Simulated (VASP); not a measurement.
# Mg7Se (P-42m) in VASP: single point with PBE

Aim: the single point of Mg7Se with PBE.

Everything below comes from runs of VASP 6.6.1. Logs are shortened: lines on timing, memory, paths and dates and some standing lists are left out, and cuts for length are marked.

## 1. The cell of the first run

The structure is tetragonal, space group P-42m (No. 111). Conventional cell: a = 5.717 Å, b = 5.717 Å, c = 8.016 Å, α = 90.00°, β = 90.00°, γ = 90.00°. Mg (site symmetry m) has 5 Mg at 2.81 to 3.56 Å and 1 Se at 2.89 Å within 3.7 Å. Within 3.5 Å of Mg (site symmetry 2mm) lie 4 Mg at 2.63 to 2.90 Å. Mg (site symmetry -42m) has 6 Mg at 2.69 to 3.02 Å within 3.6 Å. Within 3.8 Å of Se (site symmetry -42m) lie 4 Mg at 2.89 Å.

The cell was generated, and may not be a known phase.

## 2. Single point, PBE

Contents of INCAR:

```
  PREC = Accurate
  ENCUT = 600
  EDIFF = 1E-6
  ISMEAR = 0
  SIGMA = 0.2
  LREAL = F
  LASPH = T
  NELM = 120
  ALGO = Normal
  ISIF = 2
  LWAVE = F
  LCHARG = F
  GGA = PE
  NBANDS = 20
  GGA_COMPAT = F
```

Contents of KPOINTS:

```
Automatic mesh
0
Gamma
  3 3 3
```

Contents of POSCAR:

```
Mg7Se
1.0
    5.7171131703      0.0000000000      0.0000000000
    0.0000000000      5.7171131703      0.0000000000
    0.0000000000      0.0000000000      8.0163865482
Mg Se
7 1
Direct
    0.8260901578      0.8260901578      0.3156738433
    0.1739098422      0.1739098422      0.3156738433
    0.8260901578      0.1739098422      0.6843261567
    0.1739098422      0.8260901578      0.6843261567
    0.5000000000      0.5000000000      0.8359111109
    0.5000000000      0.5000000000      0.1640888891
    0.5000000000      0.5000000000      0.5000000000
    0.0000000000      0.0000000000      0.0000000000
```

Potentials or basis: VASP PAW PBE potentials, release 64 (Mg, Se).

On the command line:

```
$ cat potpaw_PBE.64/Mg/POTCAR potpaw_PBE.64/Se/POTCAR > POTCAR
$ mpirun -np 1 vasp_std > vasp.out
```

OUTCAR:

```text
PREC = Accurate
   ENCUT = 600
   EDIFF = 1E-6
   ISMEAR = 0
   LREAL = F
   LASPH = T
   NELM = 120
   ISIF = 2
   GGA = PE

 ion  position               nearest neighbor table
   1  0.826  0.826  0.316-   2 2.81   8 2.89   6 2.90   7 3.02   4 3.56   3 3.56
   2  0.174  0.174  0.316-   1 2.81   8 2.89   6 2.90   7 3.02   4 3.56   3 3.56
   3  0.826  0.174  0.684-   4 2.81   8 2.89   5 2.90   7 3.02   1 3.56   2 3.56
   4  0.174  0.826  0.684-   3 2.81   8 2.89   5 2.90   7 3.02   1 3.56   2 3.56
   5  0.500  0.500  0.836-   6 2.63   7 2.69   3 2.90   4 2.90
   6  0.500  0.500  0.164-   5 2.63   7 2.69   1 2.90   2 2.90
   7  0.500  0.500  0.500-   5 2.69   6 2.69   3 3.02   4 3.02   1 3.02   2 3.02
   8  0.000  0.000  0.000-   1 2.89   2 2.89   3 2.89   4 2.89

  LATTYP: Found a simple tetragonal cell.
 ALAT       =     5.7171131703
 C/A-ratio  =     1.4021738436

  Lattice vectors:

 A1 = (   5.7171131703,   0.0000000000,   0.0000000000)
 A2 = (   0.0000000000,   5.7171131703,   0.0000000000)
 A3 = (   0.0000000000,   0.0000000000,   8.0163865482)

Analysis of symmetry for initial positions (statically):
=====================================================================
 Subroutine PRICEL returns:
 Original cell was already a primitive cell.

 Routine SETGRP: Setting up the symmetry group for a
 simple tetragonal supercell.

 Subroutine GETGRP returns: Found  8 space group operations
 (whereof  8 operations were pure point group operations)
 out of a pool of 16 trial point group operations.

The static configuration has the point symmetry D_2d.

Analysis of symmetry for dynamics (positions and initial velocities):
=====================================================================
 Subroutine PRICEL returns:
 Original cell was already a primitive cell.

 Routine SETGRP: Setting up the symmetry group for a
 simple tetragonal supercell.

 Subroutine GETGRP returns: Found  8 space group operations
 (whereof  8 operations were pure point group operations)
 out of a pool of 16 trial point group operations.

The dynamic configuration has the point symmetry D_2d.

 Subroutine INISYM returns: Found  8 space group operations
 (whereof  8 operations are pure point group operations),
 and found     1 'primitive' translations

----------------------------------------------------------------------------------------

                                     Primitive cell

  volume of cell :     262.0187

  direct lattice vectors                    reciprocal lattice vectors
     5.717113170  0.000000000  0.000000000     0.174913452  0.000000000  0.000000000
     0.000000000  5.717113170  0.000000000     0.000000000  0.174913452  0.000000000
     0.000000000  0.000000000  8.016386548     0.000000000  0.000000000  0.124744484

  length of vectors
     5.717113170  5.717113170  8.016386548     0.174913452  0.174913452  0.124744484

  position of ions in fractional coordinates (direct lattice)
     0.826090158  0.826090158  0.315673843
     0.173909842  0.173909842  0.315673843
     0.826090158  0.173909842  0.684326157
     0.173909842  0.826090158  0.684326157
     0.500000000  0.500000000  0.835911111
     0.500000000  0.500000000  0.164088889
     0.500000000  0.500000000  0.500000000
     0.000000000  0.000000000  0.000000000

  ion indices of the primitive-cell ions
   primitive index   ion index
                 1           1
                 2           2
                 3           3
                 4           4
                 5           5
                 6           6
                 7           7
                 8           8

----------------------------------------------------------------------------------------

 KPOINTS: Automatic mesh

Automatic generation of k-mesh.
 Grid dimensions read from file:
 generate k-points for:    3    3    3

 Generating k-lattice:

  Cartesian coordinates                     Fractional coordinates (reciprocal lattice)
     0.058304484  0.000000000  0.000000000     0.333333333  0.000000000  0.000000000
     0.000000000  0.058304484  0.000000000     0.000000000  0.333333333  0.000000000
     0.000000000  0.000000000  0.041581495     0.000000000  0.000000000  0.333333333

  Length of vectors
     0.058304484  0.058304484  0.041581495

  Shift w.r.t. Gamma in fractional coordinates (k-lattice)
     0.000000000  0.000000000  0.000000000

 Subroutine IBZKPT returns following result:
 ===========================================

 Found      6 irreducible k-points:

 Following reciprocal coordinates:
            Coordinates               Weight
  0.000000  0.000000  0.000000      1.000000
  0.333333  0.000000  0.000000      4.000000
  0.333333  0.333333  0.000000      4.000000
  0.000000  0.000000  0.333333      2.000000
  0.333333  0.000000  0.333333      8.000000
  0.333333  0.333333  0.333333      8.000000
   k-points           NKPTS =      6   k-points in BZ     NKDIM =      6   number of bands    NBANDS=     20
   number of dos      NEDOS =    301   number of ions     NIONS =      8
   total plane-waves  NPLWV = 147456
   dimension x,y,z NGX =    48 NGY =   48 NGZ =   64
   dimension x,y,z NGXF=    96 NGYF=   96 NGZF=  128
   ions per type =               7   1
   NGX,Y,Z   is equivalent  to a cutoff of  13.96, 13.96, 13.27 a.u.
   NGXF,Y,Z  is equivalent  to a cutoff of  27.92, 27.92, 26.54 a.u.
 SYSTEM =  unknown system
   PREC   = accura    normal or accurate (medium, high low for compatibility)
   ISTART =      0    job   : 0-new  1-cont  2-samecut
   ICHARG =      2    charge: 1-file 2-atom 10-const
   ISPIN  =      1    spin polarized calculation?
   LNONCOLLINEAR =      F non collinear calculations
   LSORBIT =      F    spin-orbit coupling
   LASPH  =      T    aspherical Exc in radial PAW
   ENCUT  =  600.0 eV  44.10 Ry    6.64 a.u.  11.42 11.42 16.01*2*pi/ulx,y,z
   NELM   =    120;   NELMIN=  2; NELMDL= -5     # of ELM steps
   EDIFF  = 0.1E-05   stopping-criterion for ELM
   LREAL  =      F    real-space projection
   EDIFFG = 0.1E-04   stopping-criterion for IOM
   NSW    =      0    number of steps for IOM
   IBRION =     -1    ionic relax: 0-MD 1-quasi-New 2-CG
   NFREE  =      0    steps in history (QN), initial steepest desc. (CG)
   ISIF   =      2    stress and relaxation
   ISYM   =      2    0-nonsym 1-usesym 2-fastsym
   POTIM  = 0.5000    time-step for ionic-motion
   TEBEG  =    0.0;   TEEND  =   0.0 temperature during run
   PSTRESS=    0.0 pullay stress
   NELECT =      20.0000    total number of electrons
   NUPDOWN=      -1.0000    fix difference up-down
   EMIN   =  10.00;   EMAX   =-10.00  energy-range for DOS
   EFERMI =   0.00;   METHOD = LEGACY
   ISMEAR =     0;   SIGMA  =   0.20  broadening in eV -4-tet -1-fermi 0-gaus
   EFERMI_NEDOS =   21; number of points for ismear=-14 and -15
   IALGO  =     38    algorithm
   IMIX   =      4    mixing-type and parameters
     AMIX     =   0.40;   BMIX     =  1.00
     AMIX_MAG =   1.60;   BMIX_MAG =  1.00
  volume/ion in A,a.u.               =      32.75       221.02
  Fermi-wavevector in a.u.,A,eV,Ry     =   0.694450  1.312320  6.561550  0.482260
  Thomas-Fermi vector in A             =   1.776946
   LORBIT       =      0    0 simple, 1 ext, 2 COOP (PROOUT), +10 PAW based schemes
   GGA     = PE    functional components
   LHFCALC =     F    Hartree Fock is set to
   AEXX    =    0.0000 exact exchange contribution
   IVDW    =     0    specifies the selected vdW correction
   LEPSILON=     F    determine dielectric tensor
   LRPA    =     F    only Hartree local field effects (RPA)
 non-spin polarized calculation
 Gauss-broadening in eV      SIGMA  =   0.20
  energy-cutoff  :      600.00
  volume of cell :      262.02
 maximum number of plane-waves:      8772
 NGX is ok and might be reduce to    48

 number of electron      19.9999999 magnetization

 Free energy of the ion-electron system (eV)
  ---------------------------------------------------
  ext. energy  EPLUGINS =         0.00000000
  ---------------------------------------------------
  free energy    TOTEN  =       -11.34224220 eV

  energy without entropy =      -11.22705430  energy(sigma->0) =      -11.28464825

 E-fermi :   0.9393     XC(G=0):  -7.3184

 val. band max:        0.9223913710   @ k =   0.3333   0.3333   0.3333
 cond. band min:       0.9719961673   @ k =   0.3333   0.0000   0.0000
 fundamental gap:      0.0496047963
 Fermi energy:         0.9392786034

 k-point     1 :       0.0000    0.0000    0.0000
  band No.  band energies     occupation
      1     -11.3790      2.00000
      2      -4.2123      2.00000
      3      -3.4655      2.00000
      4      -1.4665      2.00000
      5      -1.4268      2.00000
      6      -1.4268      2.00000
[... 12 lines left out ...]
     19       4.6453      0.00000
     20       4.8434      0.00000

 k-point     2 :       0.3333    0.0000    0.0000
  band No.  band energies     occupation
      1     -11.3703      2.00000
      2      -3.8862      2.00000
      3      -3.2461      2.00000
      4      -2.4990      2.00000
      5      -1.5943      2.00000
      6      -1.3323      2.00000
[... 12 lines left out ...]
     19       4.1725      0.00000
     20       4.4286      0.00000

 k-point     3 :       0.3333    0.3333    0.0000
  band No.  band energies     occupation
      1     -11.3625      2.00000
      2      -3.5474      2.00000
      3      -3.0850      2.00000
      4      -2.2242      2.00000
      5      -2.0145      2.00000
      6      -1.5719      2.00000
[... 12 lines left out ...]
     19       4.9468      0.00000
     20       5.4057      0.00000

 k-point     4 :       0.0000    0.0000    0.3333
  band No.  band energies     occupation
      1     -11.3780      2.00000
      2      -4.4112      2.00000
      3      -3.0554      2.00000
      4      -2.0384      2.00000
      5      -1.3805      2.00000
      6      -1.3805      2.00000
[... 12 lines left out ...]
     19       4.7120      0.00000
     20       4.7126      0.00000

 k-point     5 :       0.3333    0.0000    0.3333
  band No.  band energies     occupation
      1     -11.3694      2.00000
      2      -3.9995      2.00000
      3      -3.1764      2.00000
      4      -2.5082      2.00000
      5      -1.7362      2.00000
      6      -1.2052      2.00000
[... 12 lines left out ...]
     19       4.3748      0.00000
     20       4.4750      0.00000

 k-point     6 :       0.3333    0.3333    0.3333
  band No.  band energies     occupation
      1     -11.3617      2.00000
      2      -3.6528      2.00000
      3      -3.0437      2.00000
      4      -2.3475      2.00000
      5      -1.8881      2.00000
      6      -1.4225      2.00000
[... 12 lines left out ...]
     19       5.2636      0.00000
     20       5.2916      0.00000

------------------------ aborting loop because EDIFF is reached ----------------------------------------

  FORCE on cell =-STRESS in cart. coord.  units (eV):
  Direction    XX          YY          ZZ          XY          YZ          ZX
  --------------------------------------------------------------------------------------
  -------------------------------------------------------------------------------------
  Total       -0.0162367     -0.0162367      0.7767925      0.0000000      0.0000000      0.0000000
  in kB       -0.0992832     -0.0992832      4.7498880      0.0000000      0.0000000      0.0000000
  external PRESSURE =       1.5171072 kB  Pullay stress =       0.0000000 kB

 VOLUME and BASIS-vectors are now :
 -----------------------------------------------------------------------------
  energy-cutoff  :      600.00
  volume of cell :      262.02
      direct lattice vectors                 reciprocal lattice vectors
     5.717113170  0.000000000  0.000000000     0.174913452  0.000000000  0.000000000
     0.000000000  5.717113170  0.000000000     0.000000000  0.174913452  0.000000000
     0.000000000  0.000000000  8.016386548     0.000000000  0.000000000  0.124744484

 POSITION                                       TOTAL-FORCE (eV/Angst)
 -----------------------------------------------------------------------------------
      4.72285      4.72285      2.53056         0.025205      0.025205     -0.020296
      0.99426      0.99426      2.53056        -0.025205     -0.025205     -0.020296
      4.72285      0.99426      5.48582         0.025205     -0.025205      0.020296
      0.99426      4.72285      5.48582        -0.025205      0.025205      0.020296
      2.85856      2.85856      6.70099        -0.000000      0.000000      0.057831
      2.85856      2.85856      1.31540        -0.000000      0.000000     -0.057831
      2.85856      2.85856      4.00819        -0.000000     -0.000000     -0.000000
      0.00000      0.00000      0.00000        -0.000000     -0.000000     -0.000000
 -----------------------------------------------------------------------------------
    total drift:                               -0.000000     -0.000000      0.000000

  FREE ENERGIE OF THE ION-ELECTRON SYSTEM (eV)
  ---------------------------------------------------
  free  energy   TOTEN  =       -11.3422421994 eV

  energy  without entropy=      -11.2270543021  energy(sigma->0) =      -11.28464825
```

It took 74 s on 1 thread of Intel Xeon 8481C, shared host; peak memory 0.36 GiB.

Results:

```yaml
Free_energy: -11.3422 eV
Pressure: 0.2 GPa
Largest_force: 0.058 eV/Å
Band_gap_on_the_k_mesh: zero (bands 10 and 11 overlap by 0.13 eV)
```

Forces on the atoms (eV/Å):
```
Mg   0.025  0.025 -0.020
Mg  -0.025 -0.025 -0.020
Mg   0.025 -0.025  0.020
Mg  -0.025  0.025  0.020
Mg   0.000  0.000  0.058
Mg   0.000  0.000 -0.058
Mg   0.000  0.000  0.000
Se   0.000  0.000  0.000
```

Stress tensor (GPa, compression positive):
```
-0.01  0.00  0.00
 0.00 -0.01  0.00
 0.00  0.00  0.47
```

Caveat: the k points lie up to 0.37 Å⁻¹ apart; semilocal functionals underestimate gaps, and a narrow one can read as zero.

The gap in the log of VASP goes by the Fermi energy; the results here count the filled bands.